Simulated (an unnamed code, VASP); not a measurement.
**One calculation of Si4PI, two programs**

```
Si P I
1.0
     0.00000    4.04854    4.04854
     4.04854    0.00000    4.04854
     4.04854    4.04854    0.00000
Si P I
4 1 1
Cartesian
  7.1100 7.1100 7.1100
  5.0356 5.0356 7.1100
  5.0356 7.1100 5.0356
  7.1100 5.0356 5.0356
  4.0485 4.0485 4.0485
  2.0243 2.0243 2.0243
```

Alike in both runs: task single point; functional PBE; k mesh 4 × 4 × 4; occupations gaussian, width 0.1 eV; no spin polarisation.

|  | VASP | unnamed code |
| --- | --- | --- |
| version | VASP 6.6.1 | unnamed code |
| potentials or method | VASP PAW PBE potentials, release 64 (Si, P, I) | scalar-relativistic, plane waves, PAW |
| plane-wave cutoff (eV) | 520 | 420 |
| valence electrons in the cell | 28 | 38 |

|  | VASP | unnamed code | unnamed code less VASP |
| --- | --- | --- | --- |
| gap on the k mesh at the Fermi level (eV) | none | none | - |
| pressure (GPa) | -7.9 | -7.9 | +0.01 |
| rms of the force components (eV/Å) | 0.087 | 0.087 | +0.0004 |

Atom by atom the forces differ by 0.000 eV/Å (rms over components). A gap of «none» marks a metal or a gap that the smearing closes. The functional is the same, so the differences come from potentials, cutoffs and numerics. VASP's potentials hold 28 valence electrons a cell and the unnamed code's 38, so a difference there can come from the potentials and not from the codes.

Spin-orbit coupling is off throughout.

Cost of the runs:

|  | VASP | unnamed code |
| --- | --- | --- |
| wall time | not given | 5 s |
| run on | 1 core | 1 thread |
| processor | Intel Xeon Platinum 8275CL (Skylake/Cascade Lake) | Arm Neoverse N1 |
| launch command | `mpirun -np 1 vasp_std > vasp.out` | `dft run input.yaml --threads 1 --pin off --max-ram 2560MiB --backend cpu --events-out ev --progress --plain --runs-dir out` |

Each run was timed once on a shared host, so it is rough. A time includes anything else that the run computed. The unnamed code was a development build.
